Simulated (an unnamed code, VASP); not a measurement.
# Two plane-wave programs on CdH2O2

The input INCAR:

```
SYSTEM = CdH2O2
PREC = Accurate
ENCUT = 520
EDIFF = 1E-6
ISMEAR = 0
SIGMA = 0.05
LREAL = .False.
LASPH = .True.
NELM = 60
ALGO = Normal
ISIF = 2
LWAVE = .False.
LCHARG = .False.
GGA = PS
NBANDS = 21
```

KPOINTS

```
Automatic mesh
0
Gamma
  9 9 6
  0 0 0
```

POSCAR

```
CdH2O2
1.0
    3.6209917437      0.0000000000      0.0000000000
   -1.8104958718      3.1358708369      0.0000000000
    0.0000000000      0.0000000000      4.5733346006
Cd H O
1 2 2
Direct
    0.0000000000      0.0000000000      0.0000000000
    0.6666666667      0.3333333333      0.5509607200
    0.3333333333      0.6666666667      0.4490392800
    0.6666666667      0.3333333333      0.7593720000
    0.3333333333      0.6666666667      0.2406280000
```

Input for the unnamed code:

```yaml
crystal:
  lattice:
    - [3.6209917437, 0.0, 0.0]
    - [-1.8104958718, 3.1358708369, 0.0]
    - [0.0, 0.0, 4.5733346006]
  atoms:
    - { symbol: Cd, position: [0.0, 0.0, 0.0] }
    - { symbol: H, position: [0.6666666667, 0.3333333333, 0.55096072] }
    - { symbol: H, position: [0.3333333333, 0.6666666667, 0.44903928] }
    - { symbol: O, position: [0.6666666667, 0.3333333333, 0.759372] }
    - { symbol: O, position: [0.3333333333, 0.6666666667, 0.240628] }
basis:
  ecutwfc: 420
kpoints:
  mp_grid: { grid: [9, 9, 6] }
hamiltonian:
  xc: pbesol
scf:
  occupations: { method: gaussian, width: 0.05 }
output:
  forces: true
  stress: true
  eigenvalues: true
```

Change from the starting cell: strain +0.030 along x and y, -0.015 along z, atoms carried along.

Alike in both runs: task single point; functional PBEsol; k mesh 9 × 9 × 6; occupations gaussian, width 0.05 eV; no spin polarisation.

```csv
,VASP,unnamed code
version,VASP 6.6.1,unnamed code
potentials or method,"VASP PAW PBE potentials, release 64 (Cd, H, O)","scalar-relativistic, plane waves, PAW"
plane-wave cutoff (eV),520,420
valence electrons in the cell,26,34
```

```tsv
	VASP	unnamed code	unnamed code less VASP
gap on the k mesh at the Fermi level (eV)	1.51	1.52	+0.010
least direct gap on the mesh (eV)	1.91	1.92	+0.008
pressure (GPa)	-2.3	-3.0	-0.67
traceless stress, the component that is largest in VASP (GPa)	7.77	7.22	-0.547
rms of the force components (eV/Å)	0.815	0.744	-0.0705
```

VASP's potentials were made for PBE, not for PBEsol. Atom by atom the forces differ by 0.075 eV/Å (rms over components). With one functional, cell and mesh, what is left measures potentials, basis and numerics. VASP's potentials hold 26 valence electrons a cell and the unnamed code's 34, so a difference there can come from the potentials and not from the codes.
